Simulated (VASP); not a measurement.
OC3ClH7, 12 atoms in the cell. The cell holds a molecule in a box, 12 atoms: a = 15.189 Å, b = 15.689 Å, c = 16.189 Å, α = 90.00°, β = 90.00°, γ = 90.00°. 

| Quantity | Value |
| --- | --- |
| Program | VASP 6.6.1 |
| Task | single point |
| Functional | PBE |
| Potentials or basis | VASP PAW PBE potentials, release 64 (O, C, Cl, H) |
| Cutoff | 520 eV |
| k mesh | 1 × 1 × 1 |
| Occupations | gaussian, width 0.005 eV |
| Spin | no spin polarisation |
| Dipole correction | no |
| Further INCAR settings | ALGO = Normal; EDIFF = 1e-06; NBANDS = 28; NELMDL = -8 |

Potentials or basis: VASP PAW PBE potentials, release 64 (O, C, Cl, H).

Launch:

```console
$ cat potpaw_PBE.64/O/POTCAR potpaw_PBE.64/C/POTCAR potpaw_PBE.64/Cl/POTCAR potpaw_PBE.64/H/POTCAR > POTCAR
$ mpirun -np 1 vasp_gam > vasp.out
```

Hardware: 1 thread of Intel Xeon 8481C, with other jobs on the host.

Problem. How long does it take, and how much memory?

Solution. Wall time 13 min on 1 thread of Intel Xeon 8481C, on a shared host, peak memory 2.5 GiB. Counts: scf iterations 29, k points 1.
